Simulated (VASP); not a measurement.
# TaSi6Ni8 (a cell with a defect) in VASP: further runs

The runs below take TaSi6Ni8 (a cell with a defect) through single point, with PBE.

Program: VASP 6.6.1. These are calculated values, not measurements. Logs are shortened: lines on timing, memory, paths and dates and some standing lists are left out, and cuts for length are marked.

## Step 1: The cell of the first run

The cell holds a defect, 15 atoms: a = 6.549 Å, b = 7.599 Å, c = 6.160 Å, α = 55.66°, β = 73.38°, γ = 50.96°.

## Step 2: Single point, PBE

Contents of INCAR:

```
  PREC = Accurate
  ENCUT = 520
  EDIFF = 1E-6
  ISMEAR = 1
  SIGMA = 0.1
  LREAL = F
  LASPH = T
  NELM = 120
  ALGO = Normal
  ISIF = 2
  LWAVE = F
  LCHARG = F
  GGA = PE
  NBANDS = 70
  GGA_COMPAT = F
```

Contents of KPOINTS:

```
regular mesh
0
Gamma
  4 4 4
```

Contents of POSCAR:

```
TaSi6Ni8
1.0
    0.0000000000      3.3970616600      5.5985036000
    5.1384092200      0.0000000000      5.5985036000
    5.1384092200      3.3970616600      0.0000000000
Si Ta Ni
6 1 8
Direct
    0.2751943596      0.3386797433      0.4946571861
    0.7350223644      0.8273043711      0.9922345603
    0.2411767345      0.1803693786      0.0237440584
    0.7435108945      0.6477699197      0.4941575909
    0.6482731210      0.2551796822      0.0844184242
    0.3024418204      0.7515711881      0.9195467723
   -0.1282939696      1.2564562889      0.3947238043
    0.1853272614      0.4798949802      0.0586705820
    0.7368221445      0.9713437928      0.5348878561
    0.3400841357      0.0000405188      0.4989461721
    0.7484109813      0.5654233495      0.9130240946
   -0.0062317463      0.7976320144      0.2189037460
    0.5447804380      0.2701151711      0.7440039363
    0.4268057632      0.7417975893      0.2605327037
    0.9937210129      0.1944765633      0.8068093013
```

Potentials or basis: VASP PAW PBE potentials, release 64 (Si, Ta_pv, Ni).

Launch:

```console
> cat potpaw_PBE.64/Si/POTCAR potpaw_PBE.64/Ta_pv/POTCAR potpaw_PBE.64/Ni/POTCAR > POTCAR
> mpirun -np 1 vasp_std > vasp.out
```

OUTCAR:

```text
PREC = Accurate
   ENCUT = 520
   EDIFF = 1E-6
   ISMEAR = 1
   LREAL = F
   LASPH = T
   NELM = 120
   ISIF = 2
   GGA = PE

 ion  position               nearest neighbor table
   1  0.275  0.339  0.495-  13 2.29  10 2.31  12 2.34   8 2.36   9 2.45  15 2.54   4 2.71   3 2.76
                             5 3.01   7 3.35
   2  0.735  0.827  0.992-  11 2.25  13 2.28  12 2.32   8 2.34   9 2.38  14 2.40   4 2.58   3 2.64
                             7 3.16
   3  0.241  0.180  0.024-   8 2.20  14 2.27  15 2.30  13 2.41  10 2.51  11 2.56   2 2.64   1 2.76
                             7 2.82
   4  0.744  0.648  0.494-  11 2.29  10 2.30  12 2.33  15 2.34  14 2.36   9 2.58   2 2.58   1 2.71
                             7 2.92
   5  0.648  0.255  0.084-   9 2.30  13 2.31   8 2.36  15 2.37  12 2.41  11 2.42   6 2.57   7 2.73
                             1 3.01
   6  0.302  0.752  0.920-  10 2.25   8 2.28  12 2.30  11 2.31  15 2.34  14 2.41   5 2.57   7 3.27

   7  0.872  0.256  0.395-  10 2.41   9 2.47  11 2.47  13 2.56  15 2.58  14 2.68   5 2.73   3 2.82
                             4 2.92   8 3.06   2 3.16   6 3.27   1 3.35
   8  0.185  0.480  0.059-   3 2.20   6 2.28   2 2.34   1 2.36   5 2.36  12 2.56  10 2.73  11 2.81
                            13 2.83   7 3.06
   9  0.737  0.971  0.535-   5 2.30   2 2.38   1 2.45   7 2.47  10 2.53  12 2.57  11 2.58   4 2.58
                            13 2.68
  10  0.340  0.000  0.499-   6 2.25   4 2.30   1 2.31   7 2.41   3 2.51   9 2.53  15 2.72   8 2.73
                            14 2.77  11 2.80
  11  0.748  0.565  0.913-   2 2.25   4 2.29   6 2.31   5 2.42   7 2.47   3 2.56   9 2.58  15 2.59
                            10 2.80   8 2.81  14 2.81
  12  0.994  0.798  0.219-   6 2.30   2 2.32   4 2.33   1 2.34   5 2.41   8 2.56   9 2.57  15 2.63
                            14 2.66
  13  0.545  0.270  0.744-   2 2.28   1 2.29   5 2.31   3 2.41   7 2.56   9 2.68  15 2.72   8 2.83
                            14 2.85
  14  0.427  0.742  0.261-   3 2.27   4 2.36   2 2.40   6 2.41  12 2.66   7 2.68  10 2.77  11 2.81
                            13 2.85  15 3.01
  15  0.994  0.194  0.807-   3 2.30   4 2.34   6 2.34   5 2.37   1 2.54   7 2.58  11 2.59  12 2.63
                            13 2.72  10 2.72  14 3.01

  LATTYP: Found a face centered orthorhombic cell.
 ALAT       =     6.7941233200
 B/A-ratio  =     1.5126040485
 C/A-ratio  =     1.6480429737

  Lattice vectors:

 A1 = (   5.1384092200,   0.0000000000,  -5.5985036000)
 A2 = (   0.0000000000,   3.3970616600,  -5.5985036000)
 A3 = (   5.1384092200,   3.3970616600,   0.0000000000)

Analysis of symmetry for initial positions (statically):
=====================================================================
 Subroutine PRICEL returns:
 Original cell was already a primitive cell.

 Routine SETGRP: Setting up the symmetry group for a
 face centered orthorhombic supercell.

 Subroutine GETGRP returns: Found  1 space group operations
 (whereof  1 operations were pure point group operations)
[... 167 lines left out ...]
   GGA     = PE    functional components
   LHFCALC =     F    Hartree Fock is set to
   AEXX    =    0.0000 exact exchange contribution
   IVDW    =     0    specifies the selected vdW correction
   LEPSILON=     F    determine dielectric tensor
   LRPA    =     F    only Hartree local field effects (RPA)
 non-spin polarized calculation
 Methfessel and Paxton  Order N= 1 SIGMA  =   0.10
  energy-cutoff  :      520.00
  volume of cell :      195.45
 maximum number of plane-waves:      5282
 NGX is ok and might be reduce to    50
   NGX = 25   NGY = 29   NGZ = 23

 number of electron     114.9999999 magnetization

 Free energy of the ion-electron system (eV)
  ---------------------------------------------------
  ext. energy  EPLUGINS =         0.00000000
  ---------------------------------------------------
  free energy    TOTEN  =       -93.07965176 eV

  energy without entropy =      -93.07599106  energy(sigma->0) =      -93.07843153

 E-fermi :   9.0205     XC(G=0): -12.0160

 val. band max:        9.0111139090   @ k =   0.5000   0.5000   0.5000
 cond. band min:       9.0213460147   @ k =   0.0000   0.0000   0.0000
 fundamental gap:      0.0102321058
 Fermi energy:         9.0204851951

 k-point     1 :       0.0000    0.0000    0.0000
  band No.  band energies     occupation
      1     -26.0050      2.00000
      2     -25.9833      2.00000
      3     -25.9488      2.00000
      4      -3.1728      2.00000
      5      -0.1521      2.00000
      6       0.5806      2.00000
[... 1717 lines left out ...]
     68      12.0361      0.00000
     69      12.5024      0.00000

 [... further k-points ...]

 [bands above 69 left out]

------------------------ aborting loop because EDIFF is reached ----------------------------------------

  FORCE on cell =-STRESS in cart. coord.  units (eV):
  Direction    XX          YY          ZZ          XY          YZ          ZX
  --------------------------------------------------------------------------------------
  -------------------------------------------------------------------------------------
  Total        1.2591668     -0.8794744     -0.8360333      1.6381444      0.9043927      1.1157350
  in kB       10.3219032     -7.2094098     -6.8533055     13.4285364      7.4136753      9.1461340
  external PRESSURE =      -1.2469374 kB  Pullay stress =       0.0000000 kB

 VOLUME and BASIS-vectors are now :
 -----------------------------------------------------------------------------
  energy-cutoff  :      520.00
  volume of cell :      195.45
      direct lattice vectors                 reciprocal lattice vectors
     0.000000000  3.397061660  5.598503600    -0.097306380  0.147186024  0.089309579
     5.138409220  0.000000000  5.598503600     0.097306380 -0.147186024  0.089309579
     5.138409220  3.397061660  0.000000000     0.097306380  0.147186024 -0.089309579

 POSITION                                       TOTAL-FORCE (eV/Angst)
 -----------------------------------------------------------------------------------
      4.28203      2.61523      3.43678         0.005644      0.000200     -0.002456
      9.34954      5.86760      8.74669        -0.001403      0.006660     -0.016150
      1.04882      0.89995      2.36003         0.011062     -0.003744     -0.007586
      5.86769      4.20444      7.78909        -0.006089      0.005093     -0.007337
      1.74499      2.48900      5.05798         0.003780     -0.007529      0.007333
      8.58689      4.15117      5.90090        -0.006563      0.009122      0.002279
      3.34603      4.30214      6.31602        -0.000216     -0.018128      0.017151
      2.76737      0.82888      3.72425         0.013791     -0.002897      0.001072
      7.73963      4.32008      9.56317        -0.005289      0.012449     -0.025580
      2.56400      2.85024      1.90419        -0.022419      0.005850      0.021853
      7.59687      5.64400      7.35551        -0.012741     -0.002330      0.007183
      5.22338      4.11952     10.02916         0.016553     -0.008933      0.013988
      5.21096      4.37808      4.56220         0.012681     -0.000365      0.013218
      5.15038      2.33493      6.54243        -0.008557     -0.004794     -0.017648
      5.14502      6.11651      6.65213        -0.000235      0.009349     -0.007321
 -----------------------------------------------------------------------------------
    total drift:                               -0.000468      0.000050     -0.000340

  FREE ENERGIE OF THE ION-ELECTRON SYSTEM (eV)
  ---------------------------------------------------
  free  energy   TOTEN  =       -93.0796517643 eV

  energy  without entropy=      -93.0759910630  energy(sigma->0) =      -93.07843153
```

stdout:

```text
POSCAR found type information on POSCAR SiTaNi
 POSCAR found :  3 types and      15 ions
 scaLAPACK will be used
 LDA part: xc-table for (Slater+PW92), standard interpolation
 POSCAR, INCAR and KPOINTS ok, starting setup
 FFT: planning ... GRIDC
 FFT: planning ... GRID_SOFT
 FFT: planning ... GRID
 WAVECAR not read
 entering main loop
```

Wall time 9.9 min (1 thread of Intel Xeon 6975P-C (Granite Rapids), shared host); peak memory 0.62 GiB.

Results:

| Property | Result |
| --- | --- |
| Free energy | -93.0797 eV |
| Pressure | -0.1 GPa |
| Largest force | 0.032 eV/Å |

Forces on the atoms (eV/Å):
```
Si   0.006  0.000 -0.002
Si  -0.001  0.007 -0.016
Si   0.011 -0.004 -0.008
Si  -0.006  0.005 -0.007
Si   0.004 -0.008  0.007
Si  -0.007  0.009  0.002
Ta   0.000 -0.018  0.017
Ni   0.014 -0.003  0.001
Ni  -0.005  0.012 -0.026
Ni  -0.022  0.006  0.022
Ni  -0.013 -0.002  0.007
Ni   0.017 -0.009  0.014
Ni   0.013  0.000  0.013
Ni  -0.009 -0.005 -0.018
Ni   0.000  0.009 -0.007
```

Caveat: spin-orbit coupling is left out, which moves the levels of the heavy elements. Spin polarisation is off, so any magnetic state and its effect on volume and gap are missing.

## Step 3: Single point, PBE

Contents of INCAR:

```
SYSTEM = TaSi6Ni8
ALGO = Normal
EDIFF = 1E-6
ENCUT = 520
GGA = PE
GGA_COMPAT = .False.
ISIF = 2
ISMEAR = 1
LASPH = .True.
LCHARG = .False.
LREAL = .False.
LWAVE = .False.
NBANDS = 70
NELM = 120
PREC = Accurate
SIGMA = 0.1
```

Contents of KPOINTS:

```
k-points
0
Gamma
  4 4 4
  0 0 0
```

Contents of POSCAR:

```
TaSi6Ni8
1.0
    0.0000000000      3.3970616600      5.5985036000
    5.1384092200      0.0000000000      5.5985036000
    5.1384092200      3.3970616600      0.0000000000
Si Ta Ni
6 1 8
Direct
    0.2525777165      0.3541351201      0.5078026529
    0.7548777681      0.8210997842      0.9790398318
    0.2610949209      0.1742394423      0.0102007140
    0.7207516006      0.6630417402      0.5077256593
    0.6942313553      0.2496390747      0.0832234761
    0.3481090502      0.7464219956      0.9178117456
    0.1239642469      0.7458919411      0.6075255666
    0.2482148108      0.4361634220      0.0888058602
    0.6558091622      1.0016264068      0.5036437398
    0.2591696451      0.0306686967      0.4672725708
    0.8109549897      0.5215723307      0.9438385927
    0.0025837010      0.8071135545      0.1951984022
    0.5690527245      0.2597405266      0.7423423710
    0.4511325958      0.7314837734      0.2585648549
    1.0025145867      0.2040342490      0.7833814633
```

Potentials or basis: VASP PAW PBE potentials, release 64 (Si, Ta_pv, Ni).

Launch:

```console
> cat potpaw_PBE.64/Si/POTCAR potpaw_PBE.64/Ta_pv/POTCAR potpaw_PBE.64/Ni/POTCAR > POTCAR
> mpirun -np 1 vasp_std > vasp.out
```

OUTCAR:

```text
SYSTEM = TaSi6Ni8
   EDIFF = 1E-6
   ENCUT = 520
   GGA = PE
   ISIF = 2
   ISMEAR = 1
   LASPH = .True.
   LREAL = .False.
   NELM = 120
   PREC = Accurate

 ion  position               nearest neighbor table
   1  0.253  0.354  0.508-   8 2.29   9 2.30  15 2.33  12 2.34  13 2.36  10 2.58   3 2.58   4 2.71
                             7 2.93
   2  0.755  0.821  0.979-  11 2.20  13 2.27  12 2.30  14 2.41   9 2.51   8 2.56   3 2.64   4 2.76
                             7 2.82
   3  0.261  0.174  0.010-   8 2.25  14 2.28  15 2.32  11 2.34  10 2.38  13 2.40   1 2.58   2 2.64
                             7 3.17
   4  0.721  0.663  0.508-  14 2.29   9 2.31  15 2.34  11 2.36  10 2.45  12 2.54   1 2.71   2 2.76
                             6 3.01   7 3.35
   5  0.694  0.250  0.083-   9 2.25  11 2.28  15 2.31   8 2.31  12 2.34  13 2.41   6 2.57   7 3.27

   6  0.348  0.746  0.918-  10 2.30  14 2.31  11 2.36  12 2.37  15 2.41   8 2.42   5 2.57   7 2.73
                             4 3.01
   7  0.124  0.746  0.608-   9 2.41  10 2.47   8 2.47  14 2.56  12 2.58  13 2.68   6 2.73   2 2.82
                             1 2.93  11 3.06   3 3.17   5 3.27   4 3.35
[... 1973 lines left out ...]
  -------------------------------------------------------------------------------------
  Total        1.2985510     -0.8198073     -0.7178334      1.6088034      0.9301321      1.1158705
  in kB       10.6447512     -6.7202939     -5.8843728     13.1880166      7.6246714      9.1472445
  external PRESSURE =      -0.6533051 kB  Pullay stress =       0.0000000 kB

 VOLUME and BASIS-vectors are now :
 -----------------------------------------------------------------------------
  energy-cutoff  :      520.00
  volume of cell :      195.45
      direct lattice vectors                 reciprocal lattice vectors
     0.000000000  3.397061660  5.598503600    -0.097306380  0.147186024  0.089309579
     5.138409220  0.000000000  5.598503600     0.097306380 -0.147186024  0.089309579
     5.138409220  3.397061660  0.000000000     0.097306380  0.147186024 -0.089309579

 POSITION                                       TOTAL-FORCE (eV/Angst)
 -----------------------------------------------------------------------------------
      4.42899      2.58306      3.39668         0.015590     -0.001517      0.006284
      9.24985      5.89023      8.82312        -0.018341      0.000829      0.006710
      0.94773      0.92161      2.43722        -0.002573     -0.008822      0.015373
      6.01588      4.17321      7.74717        -0.005761      0.006102      0.003454
      1.71038      2.64106      5.28426         0.009061     -0.013848     -0.002186
      8.55151      4.30041      6.12774        -0.003104      0.007134     -0.003793
      6.95441      2.48492      4.86989        -0.006405      0.014914     -0.019227
      2.69751      1.14488      3.83149         0.018484      0.005329     -0.010205
      2.59628      3.93873      3.68066         0.019171     -0.003465     -0.022809
      2.55863      2.46777      1.62266         0.004972     -0.011227      0.022979
      7.52988      5.96114      7.46016        -0.009955      0.000929      0.005257
      5.15029      0.67188      4.53309         0.004455     -0.004167      0.007040
      5.14911      4.45489      4.64000         0.008194      0.001607      0.021374
      5.08727      2.41089      6.62088        -0.016945      0.000938     -0.012648
      5.07375      2.66974      1.15636        -0.016843      0.005266     -0.017602
 -----------------------------------------------------------------------------------
    total drift:                                0.000003      0.000289     -0.000128

  FREE ENERGIE OF THE ION-ELECTRON SYSTEM (eV)
  ---------------------------------------------------
  free  energy   TOTEN  =       -93.0795300766 eV

  energy  without entropy=      -93.0759110408  energy(sigma->0) =      -93.07832373
```

OSZICAR:

```text
N       E                     dE             d eps       ncg     rms          rms(c)
DAV:   1     0.932918295583E+03    0.93292E+03   -0.49815E+04  5040   0.194E+03
DAV:   2     0.194331912060E+01   -0.93097E+03   -0.90065E+03  5040   0.453E+02
DAV:   3    -0.994298333014E+02   -0.10137E+03   -0.94756E+02  5292   0.170E+02
DAV:   4    -0.106348364747E+03   -0.69185E+01   -0.67405E+01  6824   0.382E+01
[... 13 lines left out ...]
DAV:  18    -0.930795556329E+02    0.52695E-05   -0.28220E-04  7082   0.312E-01    0.538E-02
DAV:  19    -0.930795331890E+02    0.22444E-04   -0.10610E-04  5912   0.181E-01    0.223E-02
DAV:  20    -0.930795308174E+02    0.23716E-05   -0.35378E-05  7560   0.614E-02    0.117E-02
DAV:  21    -0.930795307938E+02    0.23643E-07   -0.10444E-05  5604   0.570E-02    0.899E-03
DAV:  22    -0.930795300766E+02    0.71718E-06   -0.30054E-06  3156   0.323E-02
   1 F= -.93079530E+02 E0= -.93078324E+02  d E =-.361904E-02
```

stdout:

```text
POSCAR found type information on POSCAR SiTaNi
 POSCAR found :  3 types and      15 ions
 scaLAPACK will be used
 LDA part: xc-table for (Slater+PW92), standard interpolation
 POSCAR, INCAR and KPOINTS ok, starting setup
 FFT: planning ... GRIDC
 FFT: planning ... GRID_SOFT
 FFT: planning ... GRID
 WAVECAR not read
 entering main loop
```

Run time: 11 min. Hardware: 1 thread of Intel Xeon 6975P-C (Granite Rapids), shared host; peak memory 0.62 GiB.

Results:

```yaml
Free_energy: -93.0795 eV
Pressure: -0.1 GPa
Largest_force: 0.030 eV/Å
```

Forces on the atoms (eV/Å):
```
Si   0.016 -0.002  0.006
Si  -0.018  0.001  0.007
Si  -0.003 -0.009  0.015
Si  -0.006  0.006  0.003
Si   0.009 -0.014 -0.002
Si  -0.003  0.007 -0.004
Ta  -0.006  0.015 -0.019
Ni   0.018  0.005 -0.010
Ni   0.019 -0.003 -0.023
Ni   0.005 -0.011  0.023
Ni  -0.010  0.001  0.005
Ni   0.004 -0.004  0.007
Ni   0.008  0.002  0.021
Ni  -0.017  0.001 -0.013
Ni  -0.017  0.005 -0.018
```

Stress tensor (GPa, compression positive):
```
 1.06  1.32  0.91
 1.32 -0.67  0.76
 0.91  0.76 -0.59
```

Caveat: spin-orbit coupling is left out, which moves the levels of the heavy elements. Spin polarisation is off, so any magnetic state and its effect on volume and gap are missing.
